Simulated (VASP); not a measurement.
The system is Pb.

```
CELL_PARAMETERS angstrom
-1.99882 1.99882 1.99882
1.99882 -1.99882 1.99882
1.99882 1.99882 -1.99882
ATOMIC_POSITIONS crystal
Pb 0.00000 0.00000 0.00000
```

This isn't the form of Pb at room conditions, which is fcc.

Base run:

```yaml
Program: VASP 6.6.1
Functional: r2SCAN
Potentials_or_basis: VASP PAW PBE potentials, release 64 (Pb_d)
Cutoff: 550 eV
k_mesh: 14 × 14 × 14
Occupations: gaussian, width 0.05 eV
Spin: no spin polarisation
```

Its results: band gap on the k mesh zero (bands 7 and 8 overlap by 9.43 eV); pressure -1.3 GPa.

**Question.** The run is repeated on the same cell with these changes: functional from r2SCAN to PBE; cutoff from 550 eV to 500 eV; k mesh from 14 × 14 × 14 to 8 × 8 × 8. What comes out?

**Answer.** Band gap on the k mesh zero (bands 7 and 8 overlap by 8.98 eV); pressure -0.1 GPa.

Several settings changed at once.

Caveats: spin-orbit coupling is left out, which moves the levels of the heavy elements; the PAW data sets were made with another functional, which shifts forces and pressure a little (at least some runs).

Wall time of the runs: PBE single point, 17 s; r2SCAN single point, 4.2 min. They ran on one MPI rank of Intel Xeon 8259CL. Launch command: `mpirun -np 1 vasp_std > vasp.out`. This isn't a like-for-like benchmark. The hosts were shared with other jobs.
